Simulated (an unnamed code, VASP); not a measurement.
Cr: VASP beside the unnamed code

```
Cr
1.0
     4.15150    0.00000    0.00000
    -2.07575    3.59531    0.00000
     0.00000    0.00000    2.23004
Cr
3
Direct
  0.00000 0.00000 0.00000
  0.33333 0.66667 0.50000
  0.66667 0.33333 0.50000
```

Alike in both runs: functional LDA; k mesh 9 × 9 × 13; occupations fermi-dirac, width 0.1 eV; no spin polarisation.

The unnamed code relaxed the structure, and its values are those at the end. VASP's run is a single point on that final structure, the one shown.

|  | VASP | unnamed code |
| --- | --- | --- |
| version | VASP 6.6.1 | unnamed code |
| potentials or method | VASP PAW LDA potentials, release 64 (Cr_pv), cutoff 520 eV | plane waves (420 eV) with PAW, scalar-relativistic |
| valence electrons in the cell | 36 | 42 |

The unnamed code gave:

```
pressure (GPa) : 0.0
```

Problem. Estimate VASP's values.

Solution. Pressure (GPa): 0.3.

LDA's correlation is that of Perdew and Zunger in VASP and of Perdew and Wang (1992) in the unnamed code. VASP's potentials hold 36 valence electrons a cell and the unnamed code's 42, so a difference there can come from the potentials and not from the codes.

Cost of the runs:

- unnamed code: 16 s of wall time on 2 threads of an Arm Neoverse V2.

Each time is that of a single run on a host shared with other jobs, which can slow it. The unnamed code's time covers its whole relaxation, of 9 steps. The unnamed code was a development build. These times show the scale of the cost.
